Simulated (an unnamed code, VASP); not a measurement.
**Ca2RuO3 in VASP and in the unnamed code**

```
Ca Ru O
1.0
     3.37679    0.00000    0.00000
    -1.68839    2.92438    0.00000
     0.00000    0.00000    7.46939
Ca Ru O
2 1 3
Direct
  0.33333 0.66667 0.31220
  0.66667 0.33333 0.68780
  0.00000 0.00000 0.00000
  0.33333 0.66667 0.87290
  0.66667 0.33333 0.12710
  0.00000 0.00000 0.50000
```

Change from the starting cell: species swapped into the Li3SmBi2 type (P-3m1, No. 164).

Alike in both runs: task relaxation of cell and atoms; functional PBE; k mesh 12 × 12 × 4; occupations gaussian, width 0.02 eV; no spin polarisation.

|  | VASP | unnamed code |
| --- | --- | --- |
| version | VASP 6.6.1 | unnamed code |
| potentials or method | VASP PAW PBE potentials, release 64 (Ca_sv, Ru_pv, O) | scalar-relativistic, plane waves, PAW |
| plane-wave cutoff (eV) | 600 | 420 |
| valence electrons in the cell | 52 | 54 |

The unnamed code gave:

| Quantity | Value |
| --- | --- |
| gap on the k mesh at the Fermi level, each at its own relaxed structure (eV) | 1.51 |
| relaxed volume (Å³/atom) | 12.30 |
| relaxed length of the cell vector where the two differ most in proportion (Å) | 7.478 |

**Question.** What did VASP give for the same quantities?

**Answer.** gap on the k mesh at the Fermi level, each at its own relaxed structure (eV): 1.50; relaxed volume (Å³/atom): 12.34; relaxed length of the cell vector where the two differ most in proportion (Å): 7.485.

VASP's potentials hold 52 valence electrons a cell and the unnamed code's 54, so a difference there can come from the potentials and not from the codes.

How long it took:

|  | VASP | unnamed code |
| --- | --- | --- |
| wall time | not given | 74 s |
| run on | 1 core | 1 thread |
| processor | Intel Xeon 8259CL | Intel Xeon at 2.5 GHz (Skylake/Cascade Lake) |
| launch command | `mpirun -np 1 vasp_std > vasp.out` | `dft run input.yaml --threads 1 --pin off --max-ram 2560MiB --backend cpu --events-out ev --progress --plain --runs-dir out` |

Each run was timed once on a shared host, so it is rough. The unnamed code's time covers its whole relaxation, of 4 steps. The unnamed code was a development build. These times show the scale of the cost.
